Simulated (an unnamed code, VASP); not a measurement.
MgSe: VASP beside the unnamed code

```
CELL_PARAMETERS angstrom
0.00000 2.93885 2.98634
2.93885 0.00000 2.98634
2.93885 2.93885 0.00000
ATOMIC_POSITIONS crystal
Mg 0.00000 0.00000 0.00000
Se 0.25000 0.25000 0.25000
```

Change from the starting cell: strained cell.

Alike in both runs: functional PBEsol; k mesh 6 × 6 × 6; occupations gaussian, width 0.02 eV; no spin polarisation.

The unnamed code relaxed the structure, and its values are those at the end. VASP's run is a single point on that final structure, the one shown.

|  | VASP | unnamed code |
| --- | --- | --- |
| version | VASP 6.6.1 | unnamed code |
| potentials or method | VASP PAW PBE potentials, release 64 (Mg, Se) | scalar-relativistic, plane waves, PAW |
| plane-wave cutoff (eV) | 600 | 420 |
| valence electrons in the cell | 8 | 26 |

VASP gave:

- gap on the k mesh at the Fermi level (eV): 2.57
- least direct gap on the mesh (eV): 2.57
- pressure (GPa): 0.7

Question: Estimate the unnamed code's values.

Answer: gap on the k mesh at the Fermi level (eV): 2.56; least direct gap on the mesh (eV): 2.56; pressure (GPa): 0.7.

VASP's potentials were made for PBE, not for PBEsol, and the unnamed code warns of the same on its side. With one functional, cell and mesh, what is left measures potentials, basis and numerics. VASP's potentials hold 8 valence electrons a cell and the unnamed code's 26, so a difference there can come from the potentials and not from the codes. The unnamed code's warnings: stress scf threshold loose.

Time and hardware:

- unnamed code: 2.2 s of wall time on 3 threads of an Intel Xeon at 2.6 GHz (Ice Lake), started by `dft run input.yaml --threads 3 --pin off --max-ram 6144MiB --backend cpu --events-out ev --progress --plain --runs-dir out`.

Each time is that of a single run on a host shared with other jobs, which can slow it. The unnamed code's time covers its whole relaxation. The unnamed code was a development build. These times show the scale of the cost.
